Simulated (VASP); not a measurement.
# Te2W in VASP: single point with LDA

Aim: the single point of Te2W with LDA.

All numbers are computed with VASP 6.6.1; they aren't measurements. Logs are shortened: lines on timing, memory, paths and dates and some standing lists are left out, and cuts for length are marked.

## 1. The cell of the first run

The cell holds a slab with vacuum, 3 atoms: a = 3.395 Å, b = 3.395 Å, c = 24.500 Å, α = 90.00°, β = 90.00°, γ = 120.00°.

## 2. Single point, LDA

Contents of INCAR:

```
SYSTEM = Te2W
ALGO     = Normal         ! electronic algorithm
DIPOL    = 0.5 0.5 0.380
EDIFF    = 1E-6           ! SCF threshold, eV
ENCUT    = 400            ! plane-wave cutoff, eV
GGA_COMPAT= .FALSE.      
IDIPOL   = 3            
ISIF     = 2              ! what is computed and relaxed
ISMEAR   = 0              ! smearing method
LASPH    = .TRUE.         ! aspherical terms in the spheres
LCHARG   = .FALSE.        ! write CHGCAR
LDIPOL   = .TRUE.       
LREAL    = .FALSE.        ! projectors in reciprocal space
LWAVE    = .FALSE.        ! write WAVECAR
NBANDS   = 20             ! bands
NELM     = 120            ! most SCF steps
NELMDL   = -8           
PREC     = Accurate       ! precision mode
SIGMA    = 0.04           ! smearing width, eV
```

Contents of KPOINTS:

```
k-points
0
G
  12 12 1
  0 0 0
```

Contents of POSCAR:

```
Te2W
1.0
    3.3953911768      0.0000000000      0.0000000000
   -1.6976955884      2.9404950149      0.0000000000
    0.0000000000      0.0000000000     24.5000000000
Te W
2 1
Direct
    0.6666666667      0.3333333333      0.3045258622
    0.6666666667      0.3333333333      0.4546817002
    0.3333333333      0.6666666667      0.3794200620
```

Potentials or basis: VASP PAW LDA potentials, release 64 (Te, W_sv).

Command:

```bash
> cat potpaw_LDA.64/Te/POTCAR potpaw_LDA.64/W_sv/POTCAR > POTCAR
> mpirun -np 1 vasp_std > vasp.out
```

OUTCAR:

```text
SYSTEM = Te2W
   EDIFF = 1E-6
   ENCUT = 400
   ISIF = 2
   ISMEAR = 0
   LASPH = .TRUE.
   LREAL = .FALSE.
   NELM = 120
   NELMDL = -8
   PREC = Accurate

 ion  position               nearest neighbor table
   1  0.667  0.333  0.305-   3 2.69   3 2.69   3 2.69   2 3.68
   2  0.667  0.333  0.455-   3 2.69   3 2.69   3 2.69   1 3.68
   3  0.333  0.667  0.379-   1 2.69   1 2.69   1 2.69   2 2.69   2 2.69   2 2.69

  LATTYP: Found a hexagonal cell.
 ALAT       =     3.3953911768
 C/A-ratio  =     7.2156634462

  Lattice vectors:

 A1 = (   3.3953911768,   0.0000000000,   0.0000000000)
 A2 = (  -1.6976955884,   2.9404950149,   0.0000000000)
 A3 = (   0.0000000000,   0.0000000000,  24.5000000000)

Analysis of symmetry for initial positions (statically):
=====================================================================
 Subroutine PRICEL returns:
 Original cell was already a primitive cell.

 Routine SETGRP: Setting up the symmetry group for a
 hexagonal supercell.

 Subroutine GETGRP returns: Found  6 space group operations
 (whereof  6 operations were pure point group operations)
 out of a pool of 24 trial point group operations.

The static configuration has the point symmetry C_3v.

Analysis of symmetry for dynamics (positions and initial velocities):
=====================================================================
 Subroutine PRICEL returns:
 Original cell was already a primitive cell.

 Routine SETGRP: Setting up the symmetry group for a
 hexagonal supercell.

 Subroutine GETGRP returns: Found  6 space group operations
 (whereof  6 operations were pure point group operations)
 out of a pool of 24 trial point group operations.

The dynamic configuration has the point symmetry C_3v.

 Subroutine INISYM returns: Found  6 space group operations
 (whereof  6 operations are pure point group operations),
 and found     1 'primitive' translations

----------------------------------------------------------------------------------------

                                     Primitive cell

  volume of cell :     244.6112

  direct lattice vectors                    reciprocal lattice vectors
     3.395391177  0.000000000  0.000000000     0.294516875  0.170039397  0.000000000
    -1.697695588  2.940495015  0.000000000     0.000000000  0.340078795  0.000000000
[... 83 lines left out ...]
   EDIFFG = 0.1E-04   stopping-criterion for IOM
   NSW    =      0    number of steps for IOM
   IBRION =     -1    ionic relax: 0-MD 1-quasi-New 2-CG
   NFREE  =      0    steps in history (QN), initial steepest desc. (CG)
   ISIF   =      2    stress and relaxation
   ISYM   =      2    0-nonsym 1-usesym 2-fastsym
   POTIM  = 0.5000    time-step for ionic-motion
   TEBEG  =    0.0;   TEEND  =   0.0 temperature during run
   PSTRESS=    0.0 pullay stress
   NELECT =      26.0000    total number of electrons
   NUPDOWN=      -1.0000    fix difference up-down
   EMIN   =  10.00;   EMAX   =-10.00  energy-range for DOS
   EFERMI =   0.00;   METHOD = LEGACY
   ISMEAR =     0;   SIGMA  =   0.04  broadening in eV -4-tet -1-fermi 0-gaus
   EFERMI_NEDOS =   21; number of points for ismear=-14 and -15
   IALGO  =     38    algorithm
   IMIX   =      4    mixing-type and parameters
     AMIX     =   0.40;   BMIX     =  1.00
     AMIX_MAG =   1.60;   BMIX_MAG =  1.00
  volume/ion in A,a.u.               =      81.54       550.24
  Fermi-wavevector in a.u.,A,eV,Ry     =   0.775486  1.465456  8.182247  0.601378
  Thomas-Fermi vector in A             =   1.877763
   LORBIT       =      0    0 simple, 1 ext, 2 COOP (PROOUT), +10 PAW based schemes
   GGA     = CA    functional components
   LHFCALC =     F    Hartree Fock is set to
   AEXX    =    0.0000 exact exchange contribution
   IVDW    =     0    specifies the selected vdW correction
   LEPSILON=     F    determine dielectric tensor
   LRPA    =     F    only Hartree local field effects (RPA)
 non-spin polarized calculation
 Gauss-broadening in eV      SIGMA  =   0.04
  energy-cutoff  :      400.00
  volume of cell :      244.61
 maximum number of plane-waves:      4531
 NGX is ok and might be reduce to    24
   NGX = 11   NGY = 11   NGZ = 79

 number of electron      26.0000003 magnetization

 dipolmoment           0.000000      0.000000     -0.000639 electrons x Angstroem

 Free energy of the ion-electron system (eV)
  ---------------------------------------------------
  ext. energy  EPLUGINS =         0.00000000
  ---------------------------------------------------
  free energy    TOTEN  =       -21.82915118 eV

  energy without entropy =      -21.82915118  energy(sigma->0) =      -21.82915118

 E-fermi :  -0.8058     XC(G=0):  -3.6598

 val. band max:       -1.0235641003   @ k =   0.3333   0.3333   0.0000
 cond. band min:       0.2445681326   @ k =   0.1667   0.1667   0.0000
 fundamental gap:      1.2681322328
 Fermi energy:        -0.8058323721

 k-point     1 :       0.0000    0.0000    0.0000
  band No.  band energies     occupation
      1     -74.3093      2.00000
      2     -38.8867      2.00000
      3     -38.7094      2.00000
      4     -38.7094      2.00000
      5     -14.5498      2.00000
      6     -13.3876      2.00000
[... 426 lines left out ...]
     19       4.3294      0.00000
     20       6.0004      0.00000

------------------------ aborting loop because EDIFF is reached ----------------------------------------

 vacuum level on the upper side and lower side of the slab       (xc-potential included)        -0.013        -0.002

  FORCE on cell =-STRESS in cart. coord.  units (eV):
  Direction    XX          YY          ZZ          XY          YZ          ZX
  --------------------------------------------------------------------------------------
  -------------------------------------------------------------------------------------
  Total        1.8049310      1.8049310     -0.0538410      0.0000000      0.0000000      0.0000000
  in kB       11.8221058     11.8221058     -0.3526528      0.0000000      0.0000000      0.0000000
  external PRESSURE =       7.7638529 kB  Pullay stress =       0.0000000 kB

 VOLUME and BASIS-vectors are now :
 -----------------------------------------------------------------------------
  energy-cutoff  :      400.00
  volume of cell :      244.61
      direct lattice vectors                 reciprocal lattice vectors
     3.395391177  0.000000000  0.000000000     0.294516875  0.170039397  0.000000000
    -1.697695588  2.940495015  0.000000000     0.000000000  0.340078795  0.000000000
     0.000000000  0.000000000 24.500000000     0.000000000  0.000000000  0.040816327

 POSITION                                       TOTAL-FORCE (eV/Angst)
 -----------------------------------------------------------------------------------
      1.69770      0.98017      7.46088        -0.000000     -0.000000     -0.047452
      1.69770      0.98017     11.13970        -0.000000      0.000000     -0.065854
     -0.00000      1.96033      9.29579         0.000000      0.000000      0.113306
 -----------------------------------------------------------------------------------
    total drift:                                0.000000     -0.000000      0.000011

  FREE ENERGIE OF THE ION-ELECTRON SYSTEM (eV)
  ---------------------------------------------------
  free  energy   TOTEN  =       -21.8291511755 eV

  energy  without entropy=      -21.8291511755  energy(sigma->0) =      -21.82915118

 vacuum level on the upper side and lower side of the slab         3.872         3.884
```

OSZICAR:

```text
N       E                     dE             d eps       ncg     rms          rms(c)
DAV:   1     0.140507096539E+03    0.14051E+03   -0.11540E+04   912   0.811E+02
DAV:   2    -0.104647907205E+02   -0.15097E+03   -0.14712E+03   980   0.199E+02
DAV:   3    -0.222706554275E+02   -0.11806E+02   -0.11678E+02  1044   0.530E+01
DAV:   4    -0.225489127412E+02   -0.27826E+00   -0.27766E+00  1128   0.844E+00
[... 17 lines left out ...]
DAV:  22    -0.218291358750E+02   -0.11794E-04   -0.27914E-07   712   0.242E-03    0.461E-03
DAV:  23    -0.218291473436E+02   -0.11469E-04   -0.48201E-07   740   0.318E-03    0.217E-03
DAV:  24    -0.218291496266E+02   -0.22830E-05   -0.31999E-08   636   0.754E-04    0.116E-03
DAV:  25    -0.218291508665E+02   -0.12399E-05   -0.22035E-08   576   0.487E-04    0.827E-04
DAV:  26    -0.218291511755E+02   -0.30900E-06   -0.81981E-09   528   0.545E-04
   1 F= -.21829151E+02 E0= -.21829151E+02  d E =-.424864E-16
```

stdout:

```text
POSCAR found type information on POSCAR TeW
 POSCAR found :  2 types and       3 ions
 scaLAPACK will be used
 LDA part: xc-table for (Slater(with rela. corr.)+CA(PZ))
 , standard interpolation
 POSCAR, INCAR and KPOINTS ok, starting setup
 FFT: planning ... GRIDC
 FFT: planning ... GRID_SOFT
 FFT: planning ... GRID
 WAVECAR not read
 entering main loop
```

It took 80 s on 1 thread of Intel Xeon (Emerald Rapids), shared host; peak memory 0.25 GiB.

What came out:

| Quantity | Value |
| --- | --- |
| Free energy | -21.8292 eV |
| Largest force | 0.113 eV/Å |
| Band gap on the k mesh | 1.27 eV (least direct gap 1.55 eV) |

Forces in eV/Å, atoms in the order of the input:
```
Te   0.000  0.000 -0.047
Te   0.000  0.000 -0.066
W    0.000  0.000  0.113
```

Levels at points of the mesh, in eV from the valence-band top:
```tsv
k point	band 9	band 10	band 11	band 12	band 13	band 14	band 15	band 16	band 17	band 18
(0.00, 0.00, 0.00)	-1.62	-1.62	-0.91	-0.63	-0.63	3.64	3.64	3.92	3.92	4.06
(0.50, 0.00, 0.00)	-3.72	-2.37	-2.04	-1.04	-0.11	2.17	2.21	3.39	3.53	4.27
```

Caveat: spin-orbit coupling is left out, which moves the levels of the heavy elements.
